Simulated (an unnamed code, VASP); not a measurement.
**Two plane-wave programs on MgTl2PtC6N6**

The input INCAR:

```
ALGO = Normal ; EDIFF = 1E-6
EDIFFG = -0.04 ; ENCUT = 600
GGA = PE ; IBRION = 2
ISIF = 3 ; ISMEAR = 0
LASPH = T ; LCHARG = F
LREAL = Auto ; LWAVE = F
NELM = 60 ; NSW = 90
PREC = Accurate ; SIGMA = 0.1
```

Contents of KPOINTS:

```
k-points
0
Gamma
  4 4 4
```

The input POSCAR:

```
MgTl2PtC6N6
1.0
    0.0000000000      5.1620000000      5.1620000000
    5.1620000000      0.0000000000      5.1620000000
    5.1620000000      5.1620000000      0.0000000000
Mg Tl Pt C N
1 2 1 6 6
Direct
    0.5000000000      0.5000000000      0.5000000000
    0.2500000000      0.2500000000      0.2500000000
    0.7500000000      0.7500000000      0.7500000000
    0.0000000000      0.0000000000      0.0000000000
    0.8143161600      0.1856838400      0.1856838400
    0.1856838400      0.8143161600      0.1856838400
    0.1856838400      0.1856838400      0.8143161600
    0.1856838400      0.8143161600      0.8143161600
    0.8143161600      0.1856838400      0.8143161600
    0.8143161600      0.8143161600      0.1856838400
    0.7009879900      0.2990120100      0.2990120100
    0.2990120100      0.7009879900      0.2990120100
    0.2990120100      0.2990120100      0.7009879900
    0.2990120100      0.7009879900      0.7009879900
    0.7009879900      0.2990120100      0.7009879900
    0.7009879900      0.7009879900      0.2990120100
```

Input for the unnamed code:

```yaml
crystal:
  lattice:
    - [0.0, 5.162, 5.162]
    - [5.162, 0.0, 5.162]
    - [5.162, 5.162, 0.0]
  atoms:
    - { symbol: Mg, position: [0.5, 0.5, 0.5] }
    - { symbol: Tl, position: [0.25, 0.25, 0.25] }
    - { symbol: Tl, position: [0.75, 0.75, 0.75] }
    - { symbol: Pt, position: [0.0, 0.0, 0.0] }
    - { symbol: C, position: [0.81431616, 0.18568384, 0.18568384] }
    - { symbol: C, position: [0.18568384, 0.81431616, 0.18568384] }
    - { symbol: C, position: [0.18568384, 0.18568384, 0.81431616] }
    - { symbol: C, position: [0.18568384, 0.81431616, 0.81431616] }
    - { symbol: C, position: [0.81431616, 0.18568384, 0.81431616] }
    - { symbol: C, position: [0.81431616, 0.81431616, 0.18568384] }
    - { symbol: "N", position: [0.70098799, 0.29901201, 0.29901201] }
    - { symbol: "N", position: [0.29901201, 0.70098799, 0.29901201] }
    - { symbol: "N", position: [0.29901201, 0.29901201, 0.70098799] }
    - { symbol: "N", position: [0.29901201, 0.70098799, 0.70098799] }
    - { symbol: "N", position: [0.70098799, 0.29901201, 0.70098799] }
    - { symbol: "N", position: [0.70098799, 0.70098799, 0.29901201] }
basis:
  ecutwfc: 420
kpoints:
  mp_grid: { grid: [4, 4, 4] }
hamiltonian:
  xc: pbe
scf:
  occupations: { method: gaussian, width: 0.1 }
  lower_state_search: "off"
output:
  forces: true
  stress: true
  eigenvalues: true
relax:
  adjacent_minimum: "off"
  f_tol: 0.04
  max_steps: 70
  cell: { stress_tol: 0.4 }
```

Alike in both runs: task relaxation of cell and atoms; functional PBE; k mesh 4 × 4 × 4; occupations gaussian, width 0.1 eV; no spin polarisation.

|  | VASP | unnamed code |
| --- | --- | --- |
| version | VASP 6.6.1 | unnamed code |
| potentials or method | VASP PAW PBE potentials, release 64 (Mg, Tl_d, Pt, C, N) | scalar-relativistic, plane waves, PAW |
| plane-wave cutoff (eV) | 600 | 420 |
| valence electrons in the cell | 92 | 108 |

The unnamed code gave:

- gap on the k mesh at the Fermi level, each at its own relaxed structure (eV): none
- relaxed volume (Å³/atom): 20.13
- relaxed length of the cell vector where the two differ most in proportion (Å): 7.695

Problem. Which values does VASP return?

Solution. gap on the k mesh at the Fermi level, each at its own relaxed structure (eV): none; relaxed volume (Å³/atom): 20.14; relaxed length of the cell vector where the two differ most in proportion (Å): 7.695.

A gap of «none» marks a metal or a gap that the smearing closes. VASP's potentials hold 92 valence electrons a cell and the unnamed code's 108, so a difference there can come from the potentials and not from the codes.

Spin-orbit coupling is off throughout. Noted on VASP's run: the standard files for N, O and F lose accuracy on very short bonds; the volume moved by over 15 %.

Run times:

- unnamed code: 79 s of wall time on 1 thread of an Intel Xeon Platinum 8259CL (Skylake/Cascade Lake), started by `dft run input.yaml --threads 1 --pin off --max-ram 2560MiB --backend cpu --events-out ev --progress --plain --runs-dir out`.

Each time is that of a single run on a shared host, so it is rough. The unnamed code's time covers its whole relaxation, of 7 steps. The unnamed code was a development build. These times show the scale of the cost.
